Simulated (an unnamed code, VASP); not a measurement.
**MgO in VASP and in the unnamed code**

```
CELL_PARAMETERS angstrom
0.00000 2.08035 2.08035
2.08035 0.00000 2.08035
2.08035 2.08035 0.00000
ATOMIC_POSITIONS crystal
Mg 0.00000 0.00000 0.00000
O 0.50000 0.50000 0.50000
```

Alike in both runs: functional LDA; k mesh 8 × 8 × 8; occupations gaussian, width 0.02 eV; no spin polarisation.

The unnamed code relaxed the structure, and its values are those at the end. VASP's run is a single point on that final structure, the one shown.

|  | VASP | unnamed code |
| --- | --- | --- |
| version | VASP 6.6.1 | unnamed code |
| potentials or method | VASP PAW LDA potentials, release 64 (Mg, O), cutoff 520 eV | scalar-relativistic, plane waves, PAW |
| valence electrons in the cell | 8 | 16 |

The unnamed code gave:

```
gap on the k mesh at the Fermi level (eV) : 5.03
least direct gap on the mesh (eV)         : 5.03
pressure (GPa)                            : 0.0
```

Question: What did VASP give for the same quantities?

Answer: gap on the k mesh at the Fermi level (eV): 5.02; least direct gap on the mesh (eV): 5.02; pressure (GPa): -1.9.

LDA's correlation is that of Perdew and Zunger in VASP and of Perdew and Wang (1992) in the unnamed code. VASP's potentials hold 8 valence electrons a cell and the unnamed code's 16, so a difference there can come from the potentials and not from the codes.

How long it took:

|  | VASP | unnamed code |
| --- | --- | --- |
| wall time | not given | 1.3 s |
| run on | 1 core | 3 threads |
| processor | Intel Xeon 8259CL | Intel Xeon at 2.3 GHz |
| launch command | `mpirun -np 1 vasp_std > vasp.out` | `dft run input.yaml --threads 3 --pin off --max-ram 6144MiB --backend cpu --events-out ev --progress --plain --runs-dir out` |

Each run was timed once on a shared host, so it is rough. The unnamed code's time covers its whole relaxation, of 4 steps. The unnamed code was a development build. These times show the scale of the cost.
